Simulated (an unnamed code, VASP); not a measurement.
Si4F: VASP beside the unnamed code

```
Si F
1.0
    -2.04410    2.04410    5.09994
     2.04410   -2.04410    5.09994
     2.04410    2.04410   -5.09994
Si F
4 1
Direct
  0.75000 0.25000 0.50000
  0.25000 0.75000 0.50000
  0.39572 0.39572 0.00000
  0.60428 0.60428 0.00000
  0.00000 0.00000 0.00000
```

Change from the starting cell: species swapped into the SrAl4 type (I4/mmm, No. 139).

Alike in both runs: task relaxation of cell and atoms; functional PBE; k mesh 6 × 6 × 6; occupations gaussian, width 0.1 eV; no spin polarisation.

|  | VASP | unnamed code |
| --- | --- | --- |
| version | VASP 6.6.1 | unnamed code |
| potentials or method | VASP PAW PBE potentials, release 64 (Si, F) | scalar-relativistic, plane waves, PAW |
| plane-wave cutoff (eV) | 600 | 420 |
| valence electrons in the cell | 23 | 23 |

VASP gave:

```
gap on the k mesh at the Fermi level, each at its own relaxed structure (eV)  : none
relaxed volume (Å³/atom)                                                      : 16.59
relaxed length of the cell vector where the two differ most in proportion (Å) : 5.520
```

Problem. Estimate the unnamed code's values.

Solution. gap on the k mesh at the Fermi level, each at its own relaxed structure (eV): none; relaxed volume (Å³/atom): 16.57; relaxed length of the cell vector where the two differ most in proportion (Å): 5.523.

A gap of «none» marks a metal or a gap that the smearing closes.

The k mesh is coarse, so the values compare programs but aren't converged.

Run times:

|  | VASP | unnamed code |
| --- | --- | --- |
| wall time | not given | 7.3 s |
| run on | 1 core | 1 thread |
| processor | Intel Xeon 6975P-C (Granite Rapids) | Intel Xeon 6975P-C (Granite Rapids) |
| launch command | `mpirun -np 1 vasp_std > vasp.out` | `dft run input.yaml --threads 1 --pin off --max-ram 2560MiB --backend cpu --events-out ev --progress --plain --runs-dir out` |

Each time is that of a single run on a host shared with other jobs, which can slow it. The unnamed code's time covers its whole relaxation, of 5 steps. The unnamed code was a development build.
